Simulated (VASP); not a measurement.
A run of VASP 6.6.1 is set up as follows.

The input INCAR:

```
PREC = Accurate
ENCUT = 520
EDIFF = 1E-6
ISMEAR = 0
SIGMA = 0.05
LREAL = Auto
LASPH = True
NELM = 150
ALGO = Normal
ISIF = 2
LWAVE = False
LCHARG = False
LMAXMIX = 4
LDAU = True
LDAUTYPE = 2
LDAUL = 2 -1 -1
LDAUU = 3 0 0
LDAUJ = 0 0 0
LDAUPRINT = 1
GGA = PS
NBANDS = 122
LUSENCCL = False
```

The input KPOINTS:

```
regular mesh
0
Gamma
  4 4 4
```

Contents of POSCAR:

```
TiZn7F16
1.0
    9.4076000000      0.0000000000      0.0000000000
    4.7038000000      4.7038000000      0.0000000000
    4.7038000000      0.0000000000      6.2672000000
Ti Zn F
1 7 16
Direct
    0.0000000000      1.0000000000      0.0000000000
    0.2535504002      1.0000000000      0.4928991996
    0.5000000000      1.0000000000      0.0000000000
    0.7464495998      1.0000000000      0.5071008004
    0.8732584312      0.5000000000      0.2534831376
    0.1267415688      0.5000000000      0.7465168624
    0.3741261370      0.5000000000      0.2517477261
    0.6258738630      0.5000000000      0.7482522739
    0.0000000000      0.3099229135      0.0000000000
    0.2495789467      0.3027659887      0.5008421065
    0.5000000000      0.3046677614      0.0000000000
    0.7504210533      0.3027659887      0.4991578935
    0.5737810634      0.8029502120      0.2465374492
    0.8203185126      0.8029502120      0.7534625508
    0.0683573193      0.7997046902      0.2638759809
    0.3322333002      0.7997046902      0.7361240191
    0.0000000000      0.6900770865      0.0000000000
    0.2495789467      0.6972340113      0.5008421065
    0.5000000000      0.6953322386      0.0000000000
    0.7504210533      0.6972340113      0.4991578935
    0.1796814874      0.1970497880      0.2465374492
    0.4262189366      0.1970497880      0.7534625508
    0.6677666998      0.2002953098      0.2638759809
    0.9316426807      0.2002953098      0.7361240191
```

Potentials or basis: VASP PAW PBE potentials, release 64 (Ti_sv, Zn, F).

Command:

```bash
$ cat potpaw_PBE.64/Ti_sv/POTCAR potpaw_PBE.64/Zn/POTCAR potpaw_PBE.64/F/POTCAR > POTCAR
$ mpirun -np 1 vasp_std > vasp.out
```

Task: Estimate the largest force.

Result: 1.138 eV/Å.

Task: What does it give for the band gap on the k mesh?

Result: Zero (bands 104 and 105 overlap by 0.02 eV).

Forces in eV/Å, atoms in the order of the input:
```
Ti   0.000  0.000  0.000
Zn   0.000  0.000 -0.266
Zn   0.000  0.000  0.000
Zn   0.000  0.000  0.266
Zn   0.000  0.000  0.471
Zn   0.000  0.000 -0.471
Zn   0.000  0.000 -0.107
Zn   0.000  0.000  0.107
F   -0.805 -0.805  0.000
F   -0.024 -0.024  0.034
F    0.002  0.002  0.000
F   -0.024 -0.024 -0.034
F    0.132 -0.132 -0.021
F    0.132 -0.132  0.021
F   -0.336  0.336 -0.466
F   -0.336  0.336  0.466
F    0.805  0.805  0.000
F    0.024  0.024  0.034
F   -0.002 -0.002  0.000
F    0.024  0.024 -0.034
F   -0.132  0.132 -0.021
F   -0.132  0.132  0.021
F    0.336 -0.336 -0.466
F    0.336 -0.336  0.466
```

Caveat: the PAW data sets were made with another functional, which shifts forces and pressure a little; U without spin polarisation on a metal has little footing.

The PBEsol+U single point behind this (24 atoms in its input) took 8.7 min on one NVIDIA H100 GPU, with one MPI rank of Intel Xeon Platinum 8481C (Sapphire Rapids). The host and GPU were shared with other jobs.
